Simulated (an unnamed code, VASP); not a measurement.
Two plane-wave programs on Rh

```xyz
2
Lattice="2.8303 0.0000 0.0000 -1.4152 2.4511 0.0000 0.0000 0.0000 4.5615" Properties=species:S:1:pos:R:3 pbc="T T T"
Rh    0.0000    1.6341    1.1404
Rh    1.4152    0.8170    3.4211
```

Alike in both runs: task single point; functional PBE; k mesh 22 × 22 × 12; occupations fermi-dirac, width 0.1 eV; no spin polarisation.

```csv
,VASP,unnamed code
version,VASP 6.6.1,unnamed code
potentials or method,"VASP PAW PBE potentials, release 64 (Rh_pv)","plane waves (420 eV) with PAW, scalar-relativistic"
plane-wave cutoff (eV),520,420
valence electrons in the cell,30,34
```

The unnamed code gave:

```
pressure (GPa)                                                : -21.2
traceless stress, the component that is largest in VASP (GPa) : -0.47
```

**Question.** Which values does VASP return?

**Answer.** Pressure (GPa): -21.1; traceless stress, the component that is largest in VASP (GPa): -0.46.

VASP's potentials hold 30 valence electrons a cell and the unnamed code's 34, so a difference there can come from the potentials and not from the codes.
